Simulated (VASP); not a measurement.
Set up this calculation in VASP 6.6.1, as the native input.

```
Task                   : single point
Functional             : PBE
Potentials or basis    : VASP PAW PBE potentials, release 64 (Ni)
Cutoff                 : 520 eV
k mesh                 : 14 × 14 × 10
Occupations            : gaussian, width 0.05 eV
Spin                   : collinear spin, antiferromagnetic start
Starting moments       : [0.8, -0.8] μB
Dipole correction      : no
Further INCAR settings : ALGO = Normal; EDIFF = 1e-07; NBANDS = 21
```

The structure of Ni lies in POSCAR:

```
Ni
1.0
    0.0000000000      1.7593096176     -1.7593096176
    0.0000000000      1.7593096176      1.7593096176
    3.5186192352      0.0000000000      0.0000000000
Ni
2
Direct
    0.0000000000      0.0000000000      0.0000000000
    0.5000000000      0.5000000000      0.5000000000
```

These files were run (other wordings do the same):

INCAR

```
SYSTEM = Ni
PREC     = Accurate       ! precision mode
ENCUT    = 520            ! plane-wave cutoff, eV
EDIFF    = 1E-7           ! SCF threshold, eV
ISMEAR   = 0              ! smearing method
SIGMA    = 0.05           ! smearing width, eV
LREAL    = .FALSE.        ! projectors in reciprocal space
LASPH    = .TRUE.         ! aspherical terms in the spheres
NELM     = 150            ! most SCF steps
ALGO     = Normal         ! electronic algorithm
ISIF     = 2              ! what is computed and relaxed
LWAVE    = .FALSE.        ! write WAVECAR
LCHARG   = .FALSE.        ! write CHGCAR
ISPIN    = 2              ! spin polarisation
MAGMOM   = 0.8 -0.8       ! initial moments
LORBIT   = 11             ! projections on sites
LMAXMIX  = 4              ! l up to which the mixer works
GGA      = PE             ! functional
NBANDS   = 21             ! bands
```

KPOINTS

```
Automatic mesh
0
G
  14 14 10
  0 0 0
```

Potentials or basis: VASP PAW PBE potentials, release 64 (Ni).

The run is started by

```bash
$ cat potpaw_PBE.64/Ni/POTCAR > POTCAR
$ mpirun -np 1 vasp_std > vasp.out
```

It gave:

```
Pressure                                              : -1.0 GPa
Band gap on the k mesh                                : zero (filled and empty bands overlap)
Net moment                                            : 0.00 μB per cell
Site moments                                          : Ni +0.20, -0.20 μB
Valence electrons inside the program's atomic spheres : Ni 9.31
```

It took 100 s on 1 thread of Intel(R) Xeon(R) 6975P-C (Granite Rapids), on a shared host, peak memory 0.24 GiB.
